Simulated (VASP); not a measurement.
Here is a VASP 6.6.1 calculation.

File INCAR:

```
ALGO = Normal ; EDIFF = 1E-6
ENCUT = 500 ; GGA = PE
GGA_COMPAT = F ; ISIF = 2
ISMEAR = 0 ; LASPH = T
LCHARG = F ; LMAXMIX = 6
LREAL = F ; LWAVE = F
NBANDS = 29 ; NELM = 200
PREC = Accurate ; SIGMA = 0.1
```

KPOINTS

```
k-points
0
Gamma
  8 8 8
```

The input POSCAR:

```
Tb4S
1.0
   -3.2999513121      3.2999513121      3.2999513121
    3.2999513121     -3.2999513121      3.2999513121
    3.2999513121      3.2999513121     -3.2999513121
Tb S
4 1
Direct
    0.0000000000      0.0000000000      0.5000000000
    0.5000000000      0.0000000000      0.0000000000
    0.0000000000      0.5000000000      0.0000000000
    0.5000000000      0.5000000000      0.5000000000
    0.0000000000      0.0000000000      0.0000000000
```

Potentials or basis: VASP PAW PBE potentials, release 64 (Tb_3, S), 4f in core.

Run with:

```sh
$ cat potpaw_PBE.64/Tb_3/POTCAR potpaw_PBE.64/S/POTCAR > POTCAR
$ mpirun -np 1 vasp_std > vasp.out
```

Task: Predict the band gap on the k mesh.

Result: Zero (bands 21 and 22 overlap by 0.90 eV).

Task: Estimate the pressure.

Result: 0.2 GPa.

Caveat: spin-orbit coupling is left out, which moves the levels of the heavy elements; the 4f electrons are frozen in the core, so they carry no moment and show no levels; the run has no spin polarisation. With open d or f shells a metallic result of PBE can be an artefact of self-interaction; +U or a hybrid may open a gap.

Time and hardware: the PBE single point behind this (5 atoms in its input) took 44 s (wall time) on one MPI rank of Intel Xeon 6975P-C (Granite Rapids). The host was shared with other jobs, which can slow a run.
